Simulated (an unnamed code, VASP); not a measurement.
Two plane-wave programs on As

File POSCAR:

```
As
1.0
    5.4315837389      0.0000000000      0.0000000000
    0.0000000000      5.4315837389      0.0000000000
    0.0000000000      0.0000000000      5.4315837389
As
8
Direct
    0.5000000000      0.5000000000      0.5000000000
    0.0000000000      0.0000000000      0.0000000000
    0.2500000000      0.0000000000      0.5000000000
    0.5000000000      0.2500000000      0.0000000000
    0.5000000000      0.7500000000      0.0000000000
    0.7500000000      0.0000000000      0.5000000000
    0.0000000000      0.5000000000      0.7500000000
    0.0000000000      0.5000000000      0.2500000000
```

File INCAR.step1:

```
SYSTEM = As
PREC = Accurate
ENCUT = 520
ISMEAR = 0
SIGMA = 0.1
LREAL = .FALSE.
LASPH = .TRUE.
NELM = 100
NBANDS = 30
GGA = PE
ALGO = Normal
EDIFF = 1E-4
LWAVE = .TRUE.
LCHARG = .FALSE.
```

The input INCAR.step2:

```
SYSTEM = As
PREC = Accurate
ENCUT = 520
EDIFF = 1E-6
ISMEAR = 0
SIGMA = 0.1
LREAL = .FALSE.
LASPH = .TRUE.
NELM = 100
ALGO = Normal
ISIF = 2
LWAVE = .FALSE.
LCHARG = .FALSE.
METAGGA = R2SCAN
LMIXTAU = .TRUE.
NBANDS = 30
ISTART = 1
```

File KPOINTS:

```
regular mesh
0
G
  4 4 4
  0 0 0
```

Input for the unnamed code:

```yaml
crystal:
  lattice:
    - [5.4315837389, 0.0, 0.0]
    - [0.0, 5.4315837389, 0.0]
    - [0.0, 0.0, 5.4315837389]
  atoms:
    - { symbol: As, position: [0.5, 0.5, 0.5] }
    - { symbol: As, position: [0.0, 0.0, 0.0] }
    - { symbol: As, position: [0.25, 0.0, 0.5] }
    - { symbol: As, position: [0.5, 0.25, 0.0] }
    - { symbol: As, position: [0.5, 0.75, 0.0] }
    - { symbol: As, position: [0.75, 0.0, 0.5] }
    - { symbol: As, position: [0.0, 0.5, 0.75] }
    - { symbol: As, position: [0.0, 0.5, 0.25] }
basis:
  ecutwfc: 500
kpoints:
  mp_grid: { grid: [4, 4, 4] }
hamiltonian:
  xc: r2scan
scf:
  occupations: { method: gaussian, width: 0.1 }
  lower_state_search: "off"
output:
  forces: true
  stress: true
  eigenvalues: true
```

Alike in both runs: task single point; functional r2SCAN; k mesh 4 × 4 × 4; occupations gaussian, width 0.1 eV; no spin polarisation.

|  | VASP | unnamed code |
| --- | --- | --- |
| version | VASP 6.6.1 | unnamed code |
| potentials or method | VASP PAW PBE potentials, release 64 (As) | scalar-relativistic, plane waves, PAW |
| plane-wave cutoff (eV) | 520 | 500 |
| valence electrons in the cell | 40 | 120 |

```tsv
	VASP	unnamed code	unnamed code less VASP
gap on the k mesh at the Fermi level (eV)	none	none	-
pressure (GPa)	-2.3	-2.2	+0.12
```

VASP's potentials were made for PBE, not for r2SCAN. A gap of «none» marks a metal or a gap that the smearing closes. With one functional, cell and mesh, what is left measures potentials, basis and numerics. VASP's potentials hold 40 valence electrons a cell and the unnamed code's 120, so a difference there can come from the potentials and not from the codes.
